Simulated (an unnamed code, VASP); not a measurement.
# Two plane-wave programs on Ni

```
CELL_PARAMETERS angstrom
0.00000 3.51710 3.51710
1.75855 0.00000 1.75855
1.75855 1.75855 0.00000
ATOMIC_POSITIONS crystal
Ni 0.00000 0.00000 0.00000
Ni 0.50000 0.00000 0.00000
```

Alike in both runs: task single point; functional r2SCAN; k mesh 7 × 14 × 14; occupations fermi-dirac, width 0.1 eV; collinear spin.

|  | VASP | unnamed code |
| --- | --- | --- |
| version | VASP 6.6.1 | unnamed code |
| potentials or method | VASP PAW PBE potentials, release 64 (Ni) | PAW, plane waves, scalar-relativistic |
| plane-wave cutoff (eV) | 660 | 500 |
| valence electrons in the cell | 20 | 36 |

|  | VASP | unnamed code | unnamed code less VASP |
| --- | --- | --- | --- |
| pressure (GPa) | -6.2 | -6.4 | -0.22 |
| net moment per atom (μB) | 0.74 | 0.75 | +0.014 |
| size of the moment on the site where the two differ most (μB) | 0.76 | 0.82 | +0.059 |

VASP's potentials were made for PBE, not for r2SCAN. Site moments also hang on the region over which each program counts them. VASP's potentials hold 20 valence electrons a cell and the unnamed code's 36, so a difference there can come from the potentials and not from the codes. The unnamed code's warnings: no starting moments.
